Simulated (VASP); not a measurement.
# Y (Fm-3m) in VASP: single point with LDA

Aim: the single point of Y with LDA.

Program: VASP 6.6.1. These are calculated values, not measurements. Logs are shortened: lines on timing, memory, paths and dates and some standing lists are left out, and cuts for length are marked.

## Step 1: The cell of the first run

The structure is cubic, space group Fm-3m (No. 225). Conventional cell: a = 4.897 Å, b = 4.897 Å, c = 4.897 Å, α = 90.00°, β = 90.00°, γ = 90.00°. Y (site symmetry m-3m) has 12 Y at 3.46 Å within 4.6 Å.

This isn't the form of Y at room conditions, which is hcp.

## Step 2: Single point, LDA

File INCAR:

```
SYSTEM = Y
PREC = Accurate
ENCUT = 500
EDIFF = 1E-6
ISMEAR = -1
SIGMA = 0.05
LREAL = .False.
LASPH = .True.
NELM = 120
ALGO = Normal
ISIF = 2
LWAVE = .False.
LCHARG = .False.
NBANDS = 30
GGA_COMPAT = .False.
```

File KPOINTS:

```
Automatic mesh
0
Gamma
  5 5 5
  0 0 0
```

File POSCAR:

```
Y
1.0
    4.8968695518      0.0000000000      0.0000000000
    0.0000000000      4.8968695518      0.0000000000
    0.0000000000      0.0000000000      4.8968695518
Y
4
Direct
    0.0000000000      0.0000000000      0.0000000000
    0.0000000000      0.5000000000      0.5000000000
    0.5000000000      0.0000000000      0.5000000000
    0.5000000000      0.5000000000      0.0000000000
```

Potentials or basis: VASP PAW LDA potentials, release 64 (Y_sv).

Command:

```
> cat potpaw_LDA.64/Y_sv/POTCAR > POTCAR
> mpirun -np 1 vasp_std > vasp.out
```

OUTCAR:

```text
SYSTEM = Y
   PREC = Accurate
   ENCUT = 500
   EDIFF = 1E-6
   ISMEAR = -1
   LREAL = .False.
   LASPH = .True.
   NELM = 120
   ISIF = 2

 ion  position               nearest neighbor table
   1  0.000  0.000  0.000-   2 3.46   3 3.46   4 3.46   2 3.46   3 3.46   2 3.46   4 3.46   2 3.46
                             3 3.46   4 3.46   3 3.46   4 3.46
   2  0.000  0.500  0.500-   1 3.46   3 3.46   4 3.46   1 3.46   4 3.46   1 3.46   3 3.46   1 3.46
                             3 3.46   4 3.46   4 3.46   3 3.46
   3  0.500  0.000  0.500-   1 3.46   2 3.46   4 3.46   1 3.46   4 3.46   2 3.46   4 3.46   4 3.46
                             1 3.46   2 3.46   1 3.46   2 3.46
   4  0.500  0.500  0.000-   1 3.46   2 3.46   3 3.46   2 3.46   3 3.46   1 3.46   3 3.46   3 3.46
                             1 3.46   2 3.46   2 3.46   1 3.46

  LATTYP: Found a simple cubic cell.
 ALAT       =     4.8968695518

  Lattice vectors:

 A1 = (   4.8968695518,   0.0000000000,   0.0000000000)
 A2 = (   0.0000000000,   4.8968695518,   0.0000000000)
 A3 = (   0.0000000000,   0.0000000000,   4.8968695518)

Analysis of symmetry for initial positions (statically):
=====================================================================
 Subroutine PRICEL returns following result:

  LATTYP: Found a face centered cubic cell.
 ALAT       =     4.8968695518

  Lattice vectors:

 A1 = (   2.4484347759,  -2.4484347759,   0.0000000000)
 A2 = (   2.4484347759,   0.0000000000,   2.4484347759)
 A3 = (   0.0000000000,  -2.4484347759,   2.4484347759)

   4 primitive cells build up your supercell.

 Routine SETGRP: Setting up the symmetry group for a
 simple cubic supercell.

 Subroutine GETGRP returns: Found 48 space group operations
 (whereof 48 operations were pure point group operations)
 out of a pool of 48 trial point group operations.

The static configuration has the point symmetry O_h .

Analysis of symmetry for dynamics (positions and initial velocities):
=====================================================================
 Subroutine PRICEL returns following result:

  LATTYP: Found a face centered cubic cell.
 ALAT       =     4.8968695518

  Lattice vectors:

 A1 = (   2.4484347759,  -2.4484347759,   0.0000000000)
 A2 = (   2.4484347759,   0.0000000000,   2.4484347759)
 A3 = (   0.0000000000,  -2.4484347759,   2.4484347759)

[... 88 lines left out ...]
   LSORBIT =      F    spin-orbit coupling
   LASPH  =      T    aspherical Exc in radial PAW
   ENCUT  =  500.0 eV  36.75 Ry    6.06 a.u.   8.93  8.93  8.93*2*pi/ulx,y,z
   NELM   =    120;   NELMIN=  2; NELMDL= -5     # of ELM steps
   EDIFF  = 0.1E-05   stopping-criterion for ELM
   LREAL  =      F    real-space projection
   EDIFFG = 0.1E-04   stopping-criterion for IOM
   NSW    =      0    number of steps for IOM
   IBRION =     -1    ionic relax: 0-MD 1-quasi-New 2-CG
   NFREE  =      0    steps in history (QN), initial steepest desc. (CG)
   ISIF   =      2    stress and relaxation
   ISYM   =      2    0-nonsym 1-usesym 2-fastsym
   POTIM  = 0.5000    time-step for ionic-motion
   TEBEG  =    0.0;   TEEND  =   0.0 temperature during run
   PSTRESS=    0.0 pullay stress
   NELECT =      44.0000    total number of electrons
   NUPDOWN=      -1.0000    fix difference up-down
   EMIN   =  10.00;   EMAX   =-10.00  energy-range for DOS
   EFERMI =   0.00;   METHOD = LEGACY
   ISMEAR =    -1;   SIGMA  =   0.05  broadening in eV -4-tet -1-fermi 0-gaus
   EFERMI_NEDOS =   21; number of points for ismear=-14 and -15
   IALGO  =     38    algorithm
   IMIX   =      4    mixing-type and parameters
     AMIX     =   0.40;   BMIX     =  1.00
     AMIX_MAG =   1.60;   BMIX_MAG =  1.00
  volume/ion in A,a.u.               =      29.36       198.10
  Fermi-wavevector in a.u.,A,eV,Ry     =   1.180250  2.230348 18.952767  1.392989
  Thomas-Fermi vector in A             =   2.316545
   LORBIT       =      0    0 simple, 1 ext, 2 COOP (PROOUT), +10 PAW based schemes
   GGA     = CA    functional components
   LHFCALC =     F    Hartree Fock is set to
   AEXX    =    0.0000 exact exchange contribution
   IVDW    =     0    specifies the selected vdW correction
   LEPSILON=     F    determine dielectric tensor
   LRPA    =     F    only Hartree local field effects (RPA)
 non-spin polarized calculation
  energy-cutoff  :      500.00
  volume of cell :      117.42
 maximum number of plane-waves:      3004
 NGX is ok and might be reduce to    36

 number of electron      43.9999992 magnetization

 Free energy of the ion-electron system (eV)
  ---------------------------------------------------
  ext. energy  EPLUGINS =         0.00000000
  ---------------------------------------------------
  free energy    TOTEN  =       -27.78100212 eV

  energy without entropy =      -27.73858346  energy(sigma->0) =      -27.75979279

 E-fermi :   3.4358     XC(G=0): -10.0836

 val. band max:        3.3740027447   @ k =   0.4000   0.2000   0.0000
 cond. band min:       3.4922661032   @ k =   0.4000   0.4000   0.2000
 fundamental gap:      0.1182633585
 Fermi energy:         3.4357540796

 k-point     1 :       0.0000    0.0000    0.0000
  band No.  band energies     occupation
      1     -38.7593      2.00000
      2     -38.6205      2.00000
      3     -38.6205      2.00000
      4     -38.6205      2.00000
      5     -19.2380      2.00000
      6     -19.2380      2.00000
[... 319 lines left out ...]
     29       5.1958      0.00000
     30       5.3305      0.00000

------------------------ aborting loop because EDIFF is reached ----------------------------------------

  FORCE on cell =-STRESS in cart. coord.  units (eV):
  Direction    XX          YY          ZZ          XY          YZ          ZX
  --------------------------------------------------------------------------------------
  -------------------------------------------------------------------------------------
  Total       -0.1335084     -0.1335084     -0.1335084      0.0000000     -0.0000000     -0.0000000
  in kB       -1.8216437     -1.8216437     -1.8216437      0.0000000     -0.0000000     -0.0000000
  external PRESSURE =      -1.8216437 kB  Pullay stress =       0.0000000 kB

 VOLUME and BASIS-vectors are now :
 -----------------------------------------------------------------------------
  energy-cutoff  :      500.00
  volume of cell :      117.42
      direct lattice vectors                 reciprocal lattice vectors
     4.896869552  0.000000000  0.000000000     0.204212097  0.000000000  0.000000000
     0.000000000  4.896869552  0.000000000     0.000000000  0.204212097  0.000000000
     0.000000000  0.000000000  4.896869552     0.000000000  0.000000000  0.204212097

 POSITION                                       TOTAL-FORCE (eV/Angst)
 -----------------------------------------------------------------------------------
      0.00000      0.00000      0.00000        -0.000000      0.000000      0.000000
      0.00000      2.44843      2.44843         0.000000     -0.000000      0.000000
      2.44843      0.00000      2.44843        -0.000000      0.000000     -0.000000
      2.44843      2.44843      0.00000        -0.000000     -0.000000     -0.000000
 -----------------------------------------------------------------------------------
    total drift:                                0.000000      0.000000      0.000000

  FREE ENERGIE OF THE ION-ELECTRON SYSTEM (eV)
  ---------------------------------------------------
  free  energy   TOTEN  =       -27.7810021215 eV

  energy  without entropy=      -27.7385834565  energy(sigma->0) =      -27.75979279
```

OSZICAR:

```text
N       E                     dE             d eps       ncg     rms          rms(c)
DAV:   1     0.222303886777E+03    0.22230E+03   -0.21878E+04   600   0.139E+03
DAV:   2    -0.431826410537E+01   -0.22662E+03   -0.21975E+03   674   0.329E+02
DAV:   3    -0.269941163965E+02   -0.22676E+02   -0.21769E+02   968   0.556E+01
DAV:   4    -0.284013781143E+02   -0.14073E+01   -0.14032E+01   852   0.140E+01
DAV:   5    -0.284400354007E+02   -0.38657E-01   -0.38650E-01   854   0.222E+00    0.466E+01
DAV:   6    -0.278684998862E+02    0.57154E+00   -0.75581E-01   658   0.442E+00    0.287E+01
DAV:   7    -0.278006523693E+02    0.67848E-01   -0.13951E+00   812   0.531E+00    0.235E+00
DAV:   8    -0.277805912175E+02    0.20061E-01   -0.24557E-01   746   0.231E+00    0.732E-01
DAV:   9    -0.277811204821E+02   -0.52926E-03   -0.12211E-02   784   0.630E-01    0.476E-01
DAV:  10    -0.277809970675E+02    0.12341E-03   -0.80473E-04   880   0.129E-01    0.410E-02
DAV:  11    -0.277810018754E+02   -0.48079E-05   -0.52540E-05   778   0.392E-02    0.345E-02
DAV:  12    -0.277810021215E+02   -0.24610E-06   -0.67551E-06   640   0.183E-02
   1 F= -.27781002E+02 E0= -.27759793E+02  d E =-.424187E-01
```

Wall time 55 s (1 thread of Intel Xeon 8481C, shared host); peak memory 0.18 GiB.

What came out:

```
Free energy            : -27.7810 eV
Pressure               : -0.2 GPa
Band gap on the k mesh : zero (bands 22 and 23 overlap by 1.73 eV)
```

Levels at points of the mesh, in eV from the Fermi level:
| k point | band 19 | band 20 | band 21 | band 22 | band 23 | band 24 | band 25 | band 26 | band 27 | band 28 |
| --- | --- | --- | --- | --- | --- | --- | --- | --- | --- | --- |
| (0.00, 0.00, 0.00) | -1.99 | -1.99 | -1.09 | -1.09 | -1.09 | 1.85 | 1.85 | 1.85 | 2.65 | 2.65 |

The gap in the log of VASP goes by the Fermi energy; the results here count the filled bands.